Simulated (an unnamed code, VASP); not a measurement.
Sc3As in VASP and in the unnamed code

```xyz
4
Lattice="-2.8672 2.8672 2.8672 2.8672 -2.8672 2.8672 2.8672 2.8672 -2.8672" Properties=species:S:1:pos:R:3 pbc="T T T"
Sc    2.8672    0.0000    0.0000
Sc    0.0000    2.8672    0.0000
Sc    0.0000    0.0000    2.8672
As    0.0000    0.0000    0.0000
```

Change from the starting cell: species swapped into the Sb3Au type (Im-3m, No. 229).

Alike in both runs: task relaxation of cell and atoms; functional PBE; k mesh 12 × 12 × 12; occupations gaussian, width 0.1 eV; no spin polarisation.

|  | VASP | unnamed code |
| --- | --- | --- |
| version | VASP 6.6.1 | unnamed code |
| potentials or method | VASP PAW PBE potentials, release 64 (Sc_sv, As) | scalar-relativistic, plane waves, PAW |
| plane-wave cutoff (eV) | 600 | 420 |
| valence electrons in the cell | 38 | 48 |

```tsv
	VASP	unnamed code	unnamed code less VASP
gap on the k mesh at the Fermi level, each at its own relaxed structure (eV)	none	none	-
relaxed volume (Å³/atom)	23.66	23.57	-0.089
relaxed length of the cell vector where the two differ most in proportion (Å)	4.972	4.966	-0.0062
```

A gap of «none» marks a metal or a gap that the smearing closes. VASP's potentials hold 38 valence electrons a cell and the unnamed code's 48, so a difference there can come from the potentials and not from the codes.

Cost of the runs:

|  | VASP | unnamed code |
| --- | --- | --- |
| wall time | not given | 13 s |
| run on | 1 core | 1 thread |
| processor | virtual AMD Turin | Intel Xeon 6975P-C (Granite Rapids) |
| launch command | `mpirun -np 1 vasp_std > vasp.out` | `dft run input.yaml --threads 1 --pin off --max-ram 2560MiB --backend cpu --events-out ev --progress --plain --runs-dir out` |

Each time is that of a single run on a host shared with other jobs, which can slow it. The unnamed code's time covers its whole relaxation, of 2 steps. The unnamed code was a development build.
